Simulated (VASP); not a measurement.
# HfN (P6_3/mmc) in VASP: notebook, part 2 of 2

VASP 6.6.1.

### Step 3. Single point, r2SCAN

The input, POSCAR:

```
HfN
1.0
    3.1593699056      0.0000000000      0.0000000000
   -1.5796849528      2.7360945982      0.0000000000
    0.0000000000      0.0000000000      5.4508227252
Hf N
2 2
Direct
    0.6666666667      0.3333333333      0.7500000000
    0.3333333333      0.6666666667      0.2500000000
    0.0000000000      0.0000000000      0.0000000000
    0.0000000000      0.0000000000      0.5000000000
```

The input, INCAR.step1:

```
SYSTEM = HfN
ALGO = Normal ; EDIFF = 1E-4
ENCUT = 520 ; GGA = PE
ISMEAR = 0 ; LASPH = .TRUE.
LCHARG = .FALSE. ; LREAL = .FALSE.
LWAVE = .TRUE. ; NBANDS = 23
NELM = 80 ; PREC = Accurate
SIGMA = 0.1
```

The input, INCAR.step2:

```
SYSTEM = HfN
ALGO = Normal ; EDIFF = 1E-7
ENCUT = 520 ; ISIF = 2
ISMEAR = 0 ; ISTART = 1
LASPH = .TRUE. ; LCHARG = .FALSE.
LMIXTAU = .TRUE. ; LREAL = .FALSE.
LWAVE = .FALSE. ; METAGGA = R2SCAN
NBANDS = 23 ; NELM = 80
PREC = Accurate ; SIGMA = 0.1
```

The input, KPOINTS:

```
k-points
0
G
  18 18 8
  0 0 0
```

Potentials or basis: VASP PAW PBE potentials, release 64 (Hf_pv, N).

Started as:

```
$ cat potpaw_PBE.64/Hf_pv/POTCAR potpaw_PBE.64/N/POTCAR > POTCAR
$ cp INCAR.step1 INCAR
$ mpirun -np 1 vasp_std > vasp.out
$ cp INCAR.step2 INCAR
$ mpirun -np 1 vasp_std > vasp.out
```

OUTCAR:

```text
SYSTEM = HfN
   EDIFF = 1E-7
   ENCUT = 520
   ISIF = 2
   ISMEAR = 0
   ISTART = 1
   LASPH = .TRUE.
   LREAL = .FALSE.
   METAGGA = R2SCAN
   NELM = 80
   PREC = Accurate

 ion  position               nearest neighbor table
   1  0.667  0.333  0.750-   3 2.28   4 2.28   3 2.28   4 2.28   3 2.28   4 2.28   2 3.28   2 3.28
                             2 3.28   2 3.28   2 3.28   2 3.28
   2  0.333  0.667  0.250-   3 2.28   4 2.28   3 2.28   4 2.28   3 2.28   4 2.28   1 3.28   1 3.28
                             1 3.28   1 3.28   1 3.28   1 3.28
   3  0.000  0.000  0.000-   1 2.28   2 2.28   2 2.28   1 2.28   1 2.28   2 2.28
   4  0.000  0.000  0.500-   1 2.28   2 2.28   2 2.28   1 2.28   1 2.28   2 2.28

  LATTYP: Found a hexagonal cell.
 ALAT       =     3.1593699056
 C/A-ratio  =     1.7252879175

  Lattice vectors:

 A1 = (   3.1593699056,   0.0000000000,   0.0000000000)
 A2 = (  -1.5796849528,   2.7360945982,   0.0000000000)
 A3 = (   0.0000000000,   0.0000000000,   5.4508227252)

Analysis of symmetry for initial positions (statically):
=====================================================================
 Subroutine PRICEL returns:
 Original cell was already a primitive cell.

 Routine SETGRP: Setting up the symmetry group for a
 hexagonal supercell.

 Subroutine GETGRP returns: Found 24 space group operations
 (whereof 12 operations were pure point group operations)
 out of a pool of 24 trial point group operations.

The static configuration has the point symmetry D_3d.
 The point group associated with its full space group is D_6h.

Analysis of symmetry for dynamics (positions and initial velocities):
=====================================================================
 Subroutine PRICEL returns:
 Original cell was already a primitive cell.

[... 128 lines left out ...]
   EFERMI_NEDOS =   21; number of points for ismear=-14 and -15
   IALGO  =     38    algorithm
   IMIX   =      4    mixing-type and parameters
     AMIX     =   0.40;   BMIX     =  1.00
     AMIX_MAG =   1.60;   BMIX_MAG =  1.00
  volume/ion in A,a.u.               =      11.78        79.49
  Fermi-wavevector in a.u.,A,eV,Ry     =   1.408372  2.661437 26.987313  1.983512
  Thomas-Fermi vector in A             =   2.530536
   LORBIT       =      0    0 simple, 1 ext, 2 COOP (PROOUT), +10 PAW based schemes
   METAGGA = R2SCAN    functional components
   LHFCALC =     F    Hartree Fock is set to
   AEXX    =    0.0000 exact exchange contribution
   IVDW    =     0    specifies the selected vdW correction
   LEPSILON=     F    determine dielectric tensor
   LRPA    =     F    only Hartree local field effects (RPA)
 non-spin polarized calculation
 Gauss-broadening in eV      SIGMA  =   0.10
  energy-cutoff  :      520.00
  volume of cell :       47.12
 maximum number of plane-waves:      1286
 NGX is ok and might be reduce to    24

 number of electron      30.0000001 magnetization

 Free energy of the ion-electron system (eV)
  ---------------------------------------------------
  ext. energy  EPLUGINS =         0.00000000
  ---------------------------------------------------
  free energy    TOTEN  =      -116.39042542 eV

  energy without entropy =     -116.38794748  energy(sigma->0) =     -116.38918645

 E-fermi :   7.7595     XC(G=0): -13.4794

 val. band max:        7.7106327926   @ k =   0.3889   0.1667   0.5000
 cond. band min:       7.7622869741   @ k =   0.2222   0.0000   0.5000
 fundamental gap:      0.0516541815
 Fermi energy:         7.7594636748

 k-point     1 :       0.0000    0.0000    0.0000
  band No.  band energies     occupation
      1     -25.2691      2.00000
      2     -24.4743      2.00000
      3     -24.3619      2.00000
      4     -24.3619      2.00000
      5     -24.3085      2.00000
      6     -24.3085      2.00000
[... 613 lines left out ...]
     22      14.0892      0.00000
     23      15.1826      0.00000

 [... further k-points ...]

------------------------ aborting loop because EDIFF is reached ----------------------------------------

  FORCE on cell =-STRESS in cart. coord.  units (eV):
  Direction    XX          YY          ZZ          XY          YZ          ZX
  --------------------------------------------------------------------------------------
  -------------------------------------------------------------------------------------
  Total       -1.8978643     -1.8978643     -1.8485172      0.0000000      0.0000000      0.0000000
  in kB      -64.5330368    -64.5330368    -62.8550880      0.0000000      0.0000000      0.0000000
  external PRESSURE =     -63.9737206 kB  Pullay stress =       0.0000000 kB

 VOLUME and BASIS-vectors are now :
 -----------------------------------------------------------------------------
  energy-cutoff  :      520.00
  volume of cell :       47.12
      direct lattice vectors                 reciprocal lattice vectors
     3.159369906  0.000000000  0.000000000     0.316518809  0.182742220  0.000000000
    -1.579684953  2.736094598  0.000000000     0.000000000  0.365484439  0.000000000
     0.000000000  0.000000000  5.450822725     0.000000000  0.000000000  0.183458544

 POSITION                                       TOTAL-FORCE (eV/Angst)
 -----------------------------------------------------------------------------------
      1.57968      0.91203      4.08812        -0.000000     -0.000000      0.000000
     -0.00000      1.82406      1.36271         0.000000      0.000000      0.000000
      0.00000      0.00000      0.00000        -0.000000      0.000000      0.000000
      0.00000      0.00000      2.72541        -0.000000      0.000000      0.000000
 -----------------------------------------------------------------------------------
    total drift:                               -0.000000      0.000000     -0.000000

  FREE ENERGIE OF THE ION-ELECTRON SYSTEM (eV)
  ---------------------------------------------------
  free  energy   TOTEN  =      -116.3904254218 eV

  energy  without entropy=     -116.3879474839  energy(sigma->0) =     -116.38918645
```

OUTCAR.step1:

```text
SYSTEM = HfN
   EDIFF = 1E-4
   ENCUT = 520
   GGA = PE
   ISMEAR = 0
   LASPH = .TRUE.
   LREAL = .FALSE.
   NELM = 80
[... 856 lines left out ...]
     -0.00000      1.82406      1.36271         0.000000      0.000000     -0.000000
      0.00000      0.00000      0.00000        -0.000000      0.000000      0.000000
      0.00000      0.00000      2.72541        -0.000000      0.000000      0.000000
 -----------------------------------------------------------------------------------
    total drift:                               -0.000000      0.000000     -0.000000

  FREE ENERGIE OF THE ION-ELECTRON SYSTEM (eV)
  ---------------------------------------------------
  free  energy   TOTEN  =       -43.4092921552 eV

  energy  without entropy=      -43.4064995228  energy(sigma->0) =      -43.40789584
```

OSZICAR.step1:

```text
N       E                     dE             d eps       ncg     rms          rms(c)
DAV:   1     0.111321872297E+03    0.11132E+03   -0.16492E+04  8510   0.130E+03
DAV:   2    -0.432212034393E+02   -0.15454E+03   -0.14640E+03 11012   0.314E+02
DAV:   3    -0.495170317188E+02   -0.62958E+01   -0.62473E+01 11120   0.504E+01
DAV:   4    -0.495715242385E+02   -0.54493E-01   -0.54445E-01  9814   0.511E+00
DAV:   5    -0.495722503600E+02   -0.72612E-03   -0.72594E-03 11546   0.481E-01    0.710E+01
DAV:   6    -0.435810370507E+02    0.59912E+01   -0.27676E+01 10384   0.269E+01    0.548E+01
DAV:   7    -0.434464257793E+02    0.13461E+00   -0.19836E+00 10022   0.853E+00    0.251E+01
DAV:   8    -0.434198319760E+02    0.26594E-01   -0.13789E-01 10792   0.260E+00    0.467E+00
DAV:   9    -0.434107257435E+02    0.91062E-02   -0.60202E-02 10128   0.131E+00    0.331E+00
DAV:  10    -0.434095566344E+02    0.11691E-02   -0.11706E-02 10355   0.653E-01    0.925E-01
DAV:  11    -0.434092917903E+02    0.26484E-03   -0.12925E-03 10657   0.230E-01    0.666E-02
DAV:  12    -0.434092921552E+02   -0.36491E-06   -0.63662E-05  6362   0.563E-02
   1 F= -.43409292E+02 E0= -.43407896E+02  d E =-.279263E-02
```

Run time: 16 min. Hardware: 1 thread of Oxide Virtual Turin-like, shared host; peak memory 0.26 GiB.

What came out:

```
Free energy            : -116.3904 eV
Pressure               : -6.4 GPa
Band gap on the k mesh : zero (bands 15 and 16 overlap by 2.40 eV)
```

Caveat: the cell stands under tension; the PAW data sets were made with another functional, which shifts forces and pressure a little; spin-orbit coupling is left out, which moves the levels of the heavy elements.

The gap in the log of VASP goes by the Fermi energy; the results here count the filled bands.